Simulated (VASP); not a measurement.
# CuP (F-43m) in VASP: single point with r2SCAN

Aim: the single point of CuP with r2SCAN.

All numbers are computed with VASP 6.6.1; they aren't measurements. Logs are shortened: lines on timing, memory, paths and dates and some standing lists are left out, and cuts for length are marked.

## (1) The cell of the first run

It takes space group F-43m (No. 216, cubic). Conventional cell: a = 5.318 Å, b = 5.318 Å, c = 5.318 Å, α = 90.00°, β = 90.00°, γ = 90.00°. Within 3.0 Å of Cu (site symmetry -43m) lie 4 P at 2.30 Å. Within 3.0 Å of P (site symmetry -43m) lie 4 Cu at 2.30 Å.

## (2) Single point, r2SCAN, collinear spin

The input, POSCAR:

```
CuP
1.0
    0.0000000000      2.6590975300      2.6590975300
    2.6590975300      0.0000000000      2.6590975300
    2.6590975300      2.6590975300      0.0000000000
Cu P
1 1
Direct
    0.0000000000      0.0000000000      0.0000000000
    0.2500000000      0.2500000000      0.2500000000
```

The input, INCAR.step1:

```
SYSTEM = CuP
PREC     = Accurate       ! precision mode
ENCUT    = 660            ! plane-wave cutoff, eV
ISMEAR   = -1             ! smearing method
SIGMA    = 0.0206         ! smearing width, eV
LREAL    = .FALSE.        ! projectors in reciprocal space
LASPH    = .TRUE.         ! aspherical terms in the spheres
NELM     = 200            ! most SCF steps
ISPIN    = 2              ! spin polarisation
MAGMOM   = 2 0            ! initial moments
LMAXMIX  = 4              ! l up to which the mixer works
NBANDS   = 19             ! bands
GGA      = PE             ! functional
ALGO     = Normal         ! electronic algorithm
EDIFF    = 1E-5           ! SCF threshold, eV
LWAVE    = .TRUE.         ! write WAVECAR
LCHARG   = .FALSE.        ! write CHGCAR
GGA_COMPAT= .FALSE.
```

The input, INCAR.step2:

```
SYSTEM = CuP
PREC     = Accurate       ! precision mode
ENCUT    = 660            ! plane-wave cutoff, eV
EDIFF    = 1E-6           ! SCF threshold, eV
ISMEAR   = -1             ! smearing method
SIGMA    = 0.0206         ! smearing width, eV
LREAL    = .FALSE.        ! projectors in reciprocal space
LASPH    = .TRUE.         ! aspherical terms in the spheres
NELM     = 200            ! most SCF steps
ALGO     = Normal         ! electronic algorithm
ISIF     = 2              ! what is computed and relaxed
LWAVE    = .FALSE.        ! write WAVECAR
LCHARG   = .FALSE.        ! write CHGCAR
ISPIN    = 2              ! spin polarisation
MAGMOM   = 2 0            ! initial moments
LORBIT   = 11             ! projections on sites
LMAXMIX  = 4              ! l up to which the mixer works
METAGGA  = R2SCAN         ! meta-GGA
LMIXTAU  = .TRUE.       
NBANDS   = 19             ! bands
ISTART   = 1            
GGA_COMPAT= .FALSE.
```

The input, KPOINTS:

```
Automatic mesh
0
G
  6 6 6
  0 0 0
```

Potentials or basis: VASP PAW PBE potentials, release 64 (Cu, P).

Started as:

```
$ cat potpaw_PBE.64/Cu/POTCAR potpaw_PBE.64/P/POTCAR > POTCAR
$ cp INCAR.step1 INCAR
$ mpirun -np 1 vasp_std > vasp.out
$ cp INCAR.step2 INCAR
$ mpirun -np 1 vasp_std > vasp.out
```

OUTCAR:

```text
SYSTEM = CuP
   PREC = Accurate
   ENCUT = 660
   EDIFF = 1E-6
   ISMEAR = -1
   LREAL = .FALSE.
   LASPH = .TRUE.
   NELM = 200
   ISIF = 2
   ISPIN = 2
   LORBIT = 11
   METAGGA = R2SCAN
   ISTART = 1

 ion  position               nearest neighbor table
   1  0.000  0.000  0.000-   2 2.30   2 2.30   2 2.30   2 2.30
   2  0.250  0.250  0.250-   1 2.30   1 2.30   1 2.30   1 2.30

  LATTYP: Found a face centered cubic cell.
 ALAT       =     5.3181950600

  Lattice vectors:

 A1 = (   0.0000000000,   2.6590975300,   2.6590975300)
 A2 = (   2.6590975300,   0.0000000000,   2.6590975300)
 A3 = (   2.6590975300,   2.6590975300,   0.0000000000)

Analysis of symmetry for initial positions (statically):
=====================================================================
 Subroutine PRICEL returns:
 Original cell was already a primitive cell.

 Routine SETGRP: Setting up the symmetry group for a
 face centered cubic supercell.

 Subroutine GETGRP returns: Found 24 space group operations
 (whereof 24 operations were pure point group operations)
 out of a pool of 48 trial point group operations.

The static configuration has the point symmetry T_d .

Analysis of symmetry for dynamics (positions and initial velocities):
=====================================================================
 Subroutine PRICEL returns:
 Original cell was already a primitive cell.

 Routine SETGRP: Setting up the symmetry group for a
 face centered cubic supercell.

 Subroutine GETGRP returns: Found 24 space group operations
 (whereof 24 operations were pure point group operations)
 out of a pool of 48 trial point group operations.

The dynamic configuration has the point symmetry T_d .

Analysis of structural, dynamic, and magnetic symmetry:
=====================================================================
 Subroutine PRICEL returns:
 Original cell was already a primitive cell.

 Routine SETGRP: Setting up the symmetry group for a
 face centered cubic supercell.

 Subroutine GETGRP returns: Found 24 space group operations
 (whereof 24 operations were pure point group operations)
 out of a pool of 48 trial point group operations.

The overall configuration has the point symmetry T_d .

 Subroutine INISYM returns: Found 24 space group operations
 (whereof 24 operations are pure point group operations),
 and found     1 'primitive' translations

----------------------------------------------------------------------------------------

                                     Primitive cell

  volume of cell :      37.6039

  direct lattice vectors                    reciprocal lattice vectors
     0.000000000  2.659097530  2.659097530    -0.188033720  0.188033720  0.188033720
     2.659097530  0.000000000  2.659097530     0.188033720 -0.188033720  0.188033720
     2.659097530  2.659097530  0.000000000     0.188033720  0.188033720 -0.188033720

  length of vectors
     3.760531791  3.760531791  3.760531791     0.325683956  0.325683956  0.325683956

  position of ions in fractional coordinates (direct lattice)
     0.000000000  0.000000000  0.000000000
     0.250000000  0.250000000  0.250000000

  ion indices of the primitive-cell ions
   primitive index   ion index
                 1           1
                 2           2

----------------------------------------------------------------------------------------

 KPOINTS: Automatic mesh

Automatic generation of k-mesh.
 Grid dimensions read from file:
 generate k-points for:    6    6    6

 Generating k-lattice:

  Cartesian coordinates                     Fractional coordinates (reciprocal lattice)
    -0.031338953  0.031338953  0.031338953     0.166666667  0.000000000  0.000000000
     0.031338953 -0.031338953  0.031338953     0.000000000  0.166666667  0.000000000
     0.031338953  0.031338953 -0.031338953     0.000000000  0.000000000  0.166666667

  Length of vectors
     0.054280659  0.054280659  0.054280659

  Shift w.r.t. Gamma in fractional coordinates (k-lattice)
     0.000000000  0.000000000  0.000000000

 Subroutine IBZKPT returns following result:
 ===========================================

 Found     16 irreducible k-points:

 Following reciprocal coordinates:
            Coordinates               Weight
  0.000000  0.000000  0.000000      1.000000
  0.166667  0.000000  0.000000      8.000000
  0.333333  0.000000  0.000000      8.000000
  0.500000  0.000000  0.000000      4.000000
  0.166667  0.166667  0.000000      6.000000
  0.333333  0.166667  0.000000     24.000000
[... 8 lines left out ...]
 -0.333333  0.333333  0.166667     24.000000
 -0.333333  0.500000  0.166667     12.000000
   k-points           NKPTS =     16   k-points in BZ     NKDIM =     16   number of bands    NBANDS=     19
   number of dos      NEDOS =    301   number of ions     NIONS =      2
   total plane-waves  NPLWV =  32768
   dimension x,y,z NGX =    32 NGY =   32 NGZ =   32
   dimension x,y,z NGXF=    64 NGYF=   64 NGZF=   64
   ions per type =               1   1
   NGX,Y,Z   is equivalent  to a cutoff of  14.15, 14.15, 14.15 a.u.
   NGXF,Y,Z  is equivalent  to a cutoff of  28.29, 28.29, 28.29 a.u.
 SYSTEM =  CuP
   PREC   = accura    normal or accurate (medium, high low for compatibility)
   ISTART =      1    job   : 0-new  1-cont  2-samecut
   ICHARG =      0    charge: 1-file 2-atom 10-const
   ISPIN  =      2    spin polarized calculation?
   LNONCOLLINEAR =      F non collinear calculations
   LSORBIT =      F    spin-orbit coupling
   LASPH  =      T    aspherical Exc in radial PAW
   ENCUT  =  660.0 eV  48.51 Ry    6.96 a.u.   7.88  7.88  7.88*2*pi/ulx,y,z
   NELM   =    200;   NELMIN=  2; NELMDL=  0     # of ELM steps
   EDIFF  = 0.1E-05   stopping-criterion for ELM
   LREAL  =      F    real-space projection
   EDIFFG = 0.1E-04   stopping-criterion for IOM
   NSW    =      0    number of steps for IOM
   IBRION =     -1    ionic relax: 0-MD 1-quasi-New 2-CG
   NFREE  =      0    steps in history (QN), initial steepest desc. (CG)
   ISIF   =      2    stress and relaxation
   ISYM   =      2    0-nonsym 1-usesym 2-fastsym
   POTIM  = 0.5000    time-step for ionic-motion
   TEBEG  =    0.0;   TEEND  =   0.0 temperature during run
   PSTRESS=    0.0 pullay stress
   NELECT =      16.0000    total number of electrons
   NUPDOWN=      -1.0000    fix difference up-down
   EMIN   =  10.00;   EMAX   =-10.00  energy-range for DOS
   EFERMI =   0.00;   METHOD = LEGACY
   ISMEAR =    -1;   SIGMA  =   0.02  broadening in eV -4-tet -1-fermi 0-gaus
   EFERMI_NEDOS =   21; number of points for ismear=-14 and -15
   IALGO  =     38    algorithm
   IMIX   =      4    mixing-type and parameters
     AMIX     =   0.40;   BMIX     =  1.00
     AMIX_MAG =   1.60;   BMIX_MAG =  1.00
  volume/ion in A,a.u.               =      18.80       126.88
  Fermi-wavevector in a.u.,A,eV,Ry     =   1.231319  2.326855 20.628423  1.516146
  Thomas-Fermi vector in A             =   2.366133
   LORBIT       =     11    0 simple, 1 ext, 2 COOP (PROOUT), +10 PAW based schemes
   METAGGA = R2SCAN    functional components
   LHFCALC =     F    Hartree Fock is set to
   AEXX    =    0.0000 exact exchange contribution
   IVDW    =     0    specifies the selected vdW correction
   LEPSILON=     F    determine dielectric tensor
   LRPA    =     F    only Hartree local field effects (RPA)
 spin polarized calculation
  energy-cutoff  :      660.00
  volume of cell :       37.60
 maximum number of plane-waves:      1464
   NGX = 15   NGY = 15   NGZ = 15

 number of electron      15.9999992 magnetization      -0.0000077

 Free energy of the ion-electron system (eV)
  ---------------------------------------------------
  ext. energy  EPLUGINS =         0.00000000
  ---------------------------------------------------
  free energy    TOTEN  =       -19.18619112 eV

  energy without entropy =      -19.18313031  energy(sigma->0) =      -19.18466071

 E-fermi :   4.0407     XC(G=0): -10.5456

 val. band max:        4.0358207002   @ k =  -0.3333   0.3333   0.0000
 cond. band min:       4.0876355525   @ k =   0.5000   0.3333   0.1667
 fundamental gap:      0.0518148523
 Fermi energy:         4.0407188624

 spin component 1

 k-point     1 :       0.0000    0.0000    0.0000
  band No.  band energies     occupation
      1      -8.0139      1.00000
      2      -0.1782      1.00000
      3      -0.1782      1.00000
      4      -0.1782      1.00000
      5       0.7904      1.00000
      6       0.7904      1.00000
[... 11 lines left out ...]
     18      19.5135      0.00000
     19      19.5135      0.00000
[... 309 lines left out ...]
 k-point    16 :      -0.3333    0.5000    0.1667
  band No.  band energies     occupation
      1      -5.9041      1.00000
      2      -0.7732      1.00000
      3       0.1499      1.00000
      4       0.3890      1.00000
      5       0.8034      1.00000
      6       1.1441      1.00000
[... 11 lines left out ...]
     18      23.6241      0.00000
     19      26.3846      0.00000
 Fermi energy:         4.0407188624

 spin component 2

 k-point     1 :       0.0000    0.0000    0.0000
  band No.  band energies     occupation
      1      -8.0139      1.00000
      2      -0.1782      1.00000
      3      -0.1782      1.00000
      4      -0.1782      1.00000
      5       0.7904      1.00000
      6       0.7904      1.00000
[... 11 lines left out ...]
     18      19.5134      0.00000
     19      19.5134      0.00000
[... 309 lines left out ...]
 k-point    16 :      -0.3333    0.5000    0.1667
  band No.  band energies     occupation
      1      -5.9041      1.00000
      2      -0.7732      1.00000
      3       0.1499      1.00000
      4       0.3890      1.00000
      5       0.8034      1.00000
      6       1.1441      1.00000
[... 11 lines left out ...]
     18      23.6241      0.00000
     19      26.3846      0.00000

------------------------ aborting loop because EDIFF is reached ----------------------------------------

  FORCE on cell =-STRESS in cart. coord.  units (eV):
  Direction    XX          YY          ZZ          XY          YZ          ZX
  --------------------------------------------------------------------------------------
  -------------------------------------------------------------------------------------
  Total       -1.7136125     -1.7136125     -1.7136125     -0.0000000     -0.0000000      0.0000000
  in kB      -73.0113553    -73.0113553    -73.0113553     -0.0000000     -0.0000000      0.0000000
  external PRESSURE =     -73.0113553 kB  Pullay stress =       0.0000000 kB

 VOLUME and BASIS-vectors are now :
 -----------------------------------------------------------------------------
  energy-cutoff  :      660.00
  volume of cell :       37.60
      direct lattice vectors                 reciprocal lattice vectors
     0.000000000  2.659097530  2.659097530    -0.188033720  0.188033720  0.188033720
     2.659097530  0.000000000  2.659097530     0.188033720 -0.188033720  0.188033720
     2.659097530  2.659097530  0.000000000     0.188033720  0.188033720 -0.188033720

 POSITION                                       TOTAL-FORCE (eV/Angst)
 -----------------------------------------------------------------------------------
      0.00000      0.00000      0.00000         0.000000     -0.000000      0.000000
      1.32955      1.32955      1.32955        -0.000000      0.000000     -0.000000
 -----------------------------------------------------------------------------------
    total drift:                                0.000000      0.000000      0.000000

  FREE ENERGIE OF THE ION-ELECTRON SYSTEM (eV)
  ---------------------------------------------------
  free  energy   TOTEN  =       -19.1861911159 eV

  energy  without entropy=      -19.1831303073  energy(sigma->0) =      -19.18466071

 total charge

# of ion       s       p       d       tot
------------------------------------------
    1        0.500   0.439   9.100  10.039
    2        1.060   1.361   0.000   2.422
--------------------------------------------------
tot          1.561   1.800   9.100  12.460

 magnetization (x)

# of ion       s       p       d       tot
------------------------------------------
    1        0.000  -0.000  -0.000  -0.000
    2       -0.000  -0.000   0.000  -0.000
--------------------------------------------------
tot         -0.000  -0.000  -0.000  -0.000
```

Wall time 76 s (1 thread of Intel Xeon (Emerald Rapids), shared host); peak memory 0.23 GiB.

Results:

| Item | Value |
| --- | --- |
| Free energy | -19.1862 eV |
| Pressure | -7.3 GPa |
| Band gap on the k mesh | zero (filled and empty bands overlap) |
| Net moment | 0.00 μB per cell |
| Valence electrons inside the program's atomic spheres | Cu 10.04; P 2.42 |

Levels at points of the mesh, in eV from the Fermi level:
Spin up:
```csv
k point,band 4,band 5,band 6,band 7,band 8,band 9,band 10,band 11,band 12,band 13
"(0.00, 0.00, 0.00)",-4.22,-3.25,-3.25,2.33,2.33,2.33,5.47,7.00,7.00,7.00
"(0.50, 0.00, 0.00)",-4.04,-3.18,-3.18,-2.94,0.96,0.96,5.30,7.59,7.59,10.72
"(0.50, 0.50, 0.00)",-3.63,-3.09,-3.07,-2.67,-1.04,-1.04,4.31,5.00,14.17,14.39
```
Spin down:
| k point | band 6 | band 7 | band 8 | band 9 | band 10 | band 11 |
| --- | --- | --- | --- | --- | --- | --- |
| (0.00, 0.00, 0.00) | -3.25 | 2.33 | 2.33 | 2.33 | 5.47 | 7.00 |
| (0.50, 0.00, 0.00) | -3.18 | -2.94 | 0.96 | 0.96 | 5.30 | 7.59 |
| (0.50, 0.50, 0.00) | -3.07 | -2.67 | -1.04 | -1.04 | 4.31 | 5.00 |

Caveat: the cell stands under tension; the PAW data sets were made with another functional, which shifts forces and pressure a little.

The gap in the log of VASP goes by the Fermi energy; the results here count the filled bands.